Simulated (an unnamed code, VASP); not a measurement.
BAs in VASP and in the unnamed code

```
B As
1.0
     0.00000    2.38850    2.38850
     2.38850    0.00000    2.38850
     2.38850    2.38850    0.00000
B As
1 1
Direct
  0.00000 0.00000 0.00000
  0.75000 0.75000 0.75000
```

Alike in both runs: task relaxation of cell and atoms; functional RPBE; k mesh 6 × 6 × 6; no spin polarisation.

|  | VASP | unnamed code |
| --- | --- | --- |
| version | VASP 6.6.1 | unnamed code |
| potentials or method | VASP PAW PBE potentials, release 64 (B, As), cutoff 500 eV | plane waves, PAW |
| occupations | gaussian, width 0.01 eV | fixed |
| valence electrons in the cell | 8 | 18 |

|  | VASP | unnamed code | unnamed code less VASP |
| --- | --- | --- | --- |
| relaxed volume (Å³/atom) | 14.24 | 14.18 | -0.056 |
| relaxed length of the cell vector where the two differ most in proportion (Å) | 3.428 | 3.423 | -0.0045 |

VASP's potentials were made for PBE, not for RPBE. VASP's potentials hold 8 valence electrons a cell and the unnamed code's 18, so a difference there can come from the potentials and not from the codes.
